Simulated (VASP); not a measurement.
A run of VASP 6.6.1 is set up as follows.

INCAR

```
PREC = Accurate
ENCUT = 400
EDIFF = 1E-6
ISMEAR = -1
SIGMA = 0.02
LREAL = F
LASPH = T
NELM = 200
ALGO = Normal
ISIF = 2
LWAVE = F
LCHARG = F
LNONCOLLINEAR = T
MAGMOM = 0 0 0 0 0 0
LORBIT = 11
LSORBIT = T
GGA_COMPAT = F
LORBMOM = T
LDIPOL = T
IDIPOL = 3
DIPOL = 0.5 0.5 0.500
GGA = PE
NBANDS = 30
NELMDL = -8
```

File KPOINTS:

```
regular mesh
0
Gamma
  6 4 1
```

File POSCAR:

```
InAs
1.0
    4.3748353786      0.0000000000      0.0000000000
    0.0000000000      6.1869515255      0.0000000000
    0.0000000000      0.0000000000     16.0000000000
In As
1 1
Direct
    0.2500000000      0.1250000000      0.5000000000
    0.7500000000      0.8750000000      0.5000000000
```

Potentials or basis: VASP PAW PBE potentials, release 64 (In_d, As).

The run is started by

```sh
$ cat potpaw_PBE.64/In_d/POTCAR potpaw_PBE.64/As/POTCAR > POTCAR
$ mpirun -np 1 vasp_ncl > vasp.out
```

(1) Predict the net moment.

(2) What does it give for the largest force?

Results:

(1) 0.00 μB per cell.

(2) 1.180 eV/Å.

Time and hardware: the PBE single point with spin-orbit coupling behind this (2 atoms in its input) took 13 min of wall time on one MPI rank of Intel Xeon 8259CL. The host was shared with other jobs, which can slow a run.
